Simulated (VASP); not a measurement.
Set up this calculation in VASP 6.6.1, as the native input.

```
Task                   : single point
Functional             : r2SCAN
Potentials or basis    : VASP PAW PBE potentials, release 64 (Tl_d)
Cutoff                 : 520 eV
k mesh                 : 13 × 13 × 13
Occupations            : fermi-dirac, width 0.1 eV
Spin                   : no spin polarisation
Dipole correction      : no
Further INCAR settings : ALGO = Normal; EDIFF = 1e-07; NBANDS = 12
```

Crystal: Tl.

```
Tl
1.0
    -2.01049    2.01049    2.01049
     2.01049   -2.01049    2.01049
     2.01049    2.01049   -2.01049
Tl
1
Cartesian
  0.0000 0.0000 0.0000
```

This isn't the form of Tl at room conditions, which is hcp.

These files were run (other wordings do the same):

POSCAR

```
Tl
1.0
   -2.0104877043      2.0104877043      2.0104877043
    2.0104877043     -2.0104877043      2.0104877043
    2.0104877043      2.0104877043     -2.0104877043
Tl
1
Direct
    0.0000000000      0.0000000000      0.0000000000
```

INCAR.step1

```
PREC = Accurate ; ENCUT = 520
ISMEAR = -1 ; SIGMA = 0.1
LREAL = F ; LASPH = T
NELM = 100 ; NBANDS = 12
GGA = PE ; ALGO = Normal
EDIFF = 1E-4 ; LWAVE = T
LCHARG = F
```

INCAR.step2

```
PREC = Accurate ; ENCUT = 520
EDIFF = 1E-7 ; ISMEAR = -1
SIGMA = 0.1 ; LREAL = F
LASPH = T ; NELM = 100
ALGO = Normal ; ISIF = 2
LWAVE = F ; LCHARG = T
METAGGA = R2SCAN ; LMIXTAU = T
LELF = T ; LVHAR = T
NBANDS = 12 ; ISTART = 1
```

KPOINTS

```
Automatic mesh
0
Gamma
  13 13 13
```

Potentials or basis: VASP PAW PBE potentials, release 64 (Tl_d).

Run with:

```console
$ cat potpaw_PBE.64/Tl_d/POTCAR > POTCAR
$ cp INCAR.step1 INCAR
$ mpirun -np 1 vasp_std > vasp.out
$ cp INCAR.step2 INCAR
$ mpirun -np 1 vasp_std > vasp.out
```

Results of the run:

- Pressure: -2.0 GPa
- Band gap on the k mesh: zero (an odd number of electrons rules out a gap without spin polarisation)

Caveat: the PAW data sets were made with another functional, which shifts forces and pressure a little; spin-orbit coupling is left out, which moves the levels of the heavy elements.

Wall time 3.3 min on 1 thread of Intel Xeon 8259CL, on a shared host, peak memory 0.18 GiB.
